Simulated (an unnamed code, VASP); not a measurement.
This is a calculation of NbC for VASP 6.6.1.

File INCAR:

```
SYSTEM = NbC
ALGO = Normal
EDIFF = 1E-6
ENCUT = 600
GGA = PE
GGA_COMPAT = .FALSE.
ISIF = 2
ISMEAR = 0
LASPH = .TRUE.
LCHARG = .FALSE.
LREAL = .FALSE.
LWAVE = .FALSE.
NBANDS = 16
NELM = 120
PREC = Accurate
SIGMA = 0.015
```

The input KPOINTS:

```
k-points
0
G
  10 10 10
  0 0 0
```

File POSCAR:

```
NbC
1.0
    0.0000000000      2.2345500000      2.2345500000
    2.2345500000      0.0000000000      2.2345500000
    2.2345500000      2.2345500000      0.0000000000
Nb C
1 1
Direct
    0.0000000000      0.0000000000      0.0000000000
    0.5000000000      0.5000000000      0.5000000000
```

Potentials or basis: VASP PAW PBE potentials, release 64 (Nb_sv, C).

Run with:

```sh
$ cat potpaw_PBE.64/Nb_sv/POTCAR potpaw_PBE.64/C/POTCAR > POTCAR
$ mpirun -np 1 vasp_std > vasp.out
```

Problem. Set up the same calculation for the unnamed code. Potentials there: all-electron LAPW, scalar-relativistic.

Solution. As run (the cutoff follows the program's own potentials):

input.yaml

```yaml
crystal:
  lattice:
    - [0.0, 2.23455, 2.23455]
    - [2.23455, 0.0, 2.23455]
    - [2.23455, 2.23455, 0.0]
  atoms:
    - { symbol: Nb, position: [0.0, 0.0, 0.0] }
    - { symbol: C, position: [0.5, 0.5, 0.5] }
kpoints:
  mp_grid: { grid: [10, 10, 10] }
scf:
  occupations: { method: gaussian, width: 0.015 }
hamiltonian:
  xc: pbe
  pseudopotentials: { kind: all_electron, lapw: { basis_error: 0.001 } }
output:
  forces: true
  stress: true
  eigenvalues: true
```

Potentials or basis: all-electron LAPW, scalar-relativistic.

The run is started by

```bash
$ dft run input.yaml --threads 1 --pin off --max-ram 3072MiB --backend cpu --events-out ev --progress --plain --runs-dir out
```

Both were run:

|  | VASP | unnamed code | unnamed code less VASP |
| --- | --- | --- | --- |
| gap on the k mesh at the Fermi level (eV) | none | none | - |
| pressure (GPa) | 2.5 | 3.1 | +0.63 |

A gap of «none» marks a metal or a gap that the smearing closes. The unnamed code ran all-electron here, and VASP with PAW potentials.

Cost of the runs:

|  | VASP | unnamed code |
| --- | --- | --- |
| wall time | not given | 8.2 s |
| run on | 1 core | 1 thread |
| processor | Intel Xeon Platinum 8259CL (Skylake/Cascade Lake) | Arm Neoverse V1 |
| launch command | `mpirun -np 1 vasp_std > vasp.out` | `dft run input.yaml --threads 1 --pin off --max-ram 3072MiB --backend cpu --events-out ev --progress --plain --runs-dir out` |

Each run was timed once on a shared host, so it is rough. A run may also have computed things that aren't shown. The unnamed code was a development build.
